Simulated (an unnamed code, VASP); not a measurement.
# Two plane-wave programs on Al2GaN3

```
Al Ga N
1.0
     5.46853    0.00000    0.00000
    -2.73426    4.73588    0.00000
     0.00000    0.00000    5.10316
Al Ga N
4 2 6
Direct
  0.66880 0.00000 0.99725
  0.33120 0.33120 0.99725
  0.00000 0.66880 0.99725
  0.00000 0.00000 0.49864
  0.66667 0.33333 0.49852
  0.33333 0.66667 0.49852
  0.67553 0.00000 0.37155
  0.32447 0.32447 0.37155
  0.00000 0.67553 0.37155
  0.00000 0.00000 0.87386
  0.66667 0.33333 0.88702
  0.33333 0.66667 0.88702
```

Alike in both runs: functional PBE; k mesh 3 × 3 × 4; occupations gaussian, width 0.1 eV; no spin polarisation.

The unnamed code relaxed the structure, and its values are those at the end. VASP's run is a single point on that final structure, the one shown.

|  | VASP | unnamed code |
| --- | --- | --- |
| version | VASP 6.6.1 | unnamed code |
| potentials or method | VASP PAW PBE potentials, release 64 (Al, Ga_d, N) | scalar-relativistic, plane waves, PAW |
| plane-wave cutoff (eV) | 520 | 420 |
| valence electrons in the cell | 68 | 68 |

The unnamed code gave:

```
gap on the k mesh at the Fermi level (eV) : 3.20
least direct gap on the mesh (eV)         : 3.20
pressure (GPa)                            : 0.0
rms of the force components (eV/Å)        : 0.001
```

Task: What did VASP give for the same quantities?

Result: gap on the k mesh at the Fermi level (eV): 3.21; least direct gap on the mesh (eV): 3.21; pressure (GPa): -0.2; rms of the force components (eV/Å): 0.009.

With one functional, cell and mesh, what is left measures potentials, basis and numerics.

The k mesh is coarse, so the values compare programs but aren't converged.

Run times:

|  | unnamed code | VASP |
| --- | --- | --- |
| wall time | 70 s | not given |
| run on | 1 thread | 1 core |
| processor | Arm Neoverse V1 | Intel Xeon 6975P-C (Granite Rapids) |
| launch command | `dft run input.yaml --threads 1 --pin off --max-ram 2560MiB --backend cpu --events-out ev --progress --plain --runs-dir out` | `mpirun -np 1 vasp_std > vasp.out` |

Each time is that of a single run on a shared host, so it is rough. The unnamed code's time covers its whole relaxation, of 8 steps. The unnamed code was a development build. These times show the scale of the cost.
